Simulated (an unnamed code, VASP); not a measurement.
**Cd3S5 in VASP and in the unnamed code**

```
CELL_PARAMETERS angstrom
4.10212 0.00000 0.00000
-2.05106 3.55254 0.00000
0.00000 0.00000 12.46638
ATOMIC_POSITIONS crystal
Cd 0.66667 0.33333 0.87632
Cd 0.33333 0.66667 0.12368
Cd 0.00000 0.00000 0.50000
S 0.66667 0.33333 0.22642
S 0.66667 0.33333 0.39447
S 0.33333 0.66667 0.77358
S 0.33333 0.66667 0.60553
S 0.00000 0.00000 0.00000
```

Alike in both runs: functional PBE; k mesh 5 × 5 × 2; occupations gaussian, width 0.2 eV; no spin polarisation.

The unnamed code relaxed the structure, and its values are those at the end. VASP's run is a single point on that final structure, the one shown.

|  | VASP | unnamed code |
| --- | --- | --- |
| version | VASP 6.6.1 | unnamed code |
| potentials or method | VASP PAW PBE potentials, release 64 (Cd, S) | scalar-relativistic, plane waves, PAW |
| plane-wave cutoff (eV) | 520 | 420 |
| valence electrons in the cell | 66 | 90 |

|  | VASP | unnamed code | unnamed code less VASP |
| --- | --- | --- | --- |
| gap on the k mesh at the Fermi level (eV) | none | none | - |
| pressure (GPa) | 0.4 | 0.2 | -0.12 |
| rms of the force components (eV/Å) | 0.034 | 0.019 | -0.0151 |

A gap of «none» marks a metal or a gap that the smearing closes. With one functional, cell and mesh, what is left measures potentials, basis and numerics. VASP's potentials hold 66 valence electrons a cell and the unnamed code's 90, so a difference there can come from the potentials and not from the codes.

How long it took:

- unnamed code: 9.7 s of wall time on 1 thread of an AMD EPYC 9R45 (Zen 5), started by `dft run input.yaml --threads 1 --pin off --max-ram 2560MiB --backend cpu --events-out ev --progress --plain --runs-dir out`.

Each run was timed once on a shared host, so it is rough. The unnamed code's time covers its whole relaxation, of 4 steps. The unnamed code was a development build. These times show the scale of the cost.
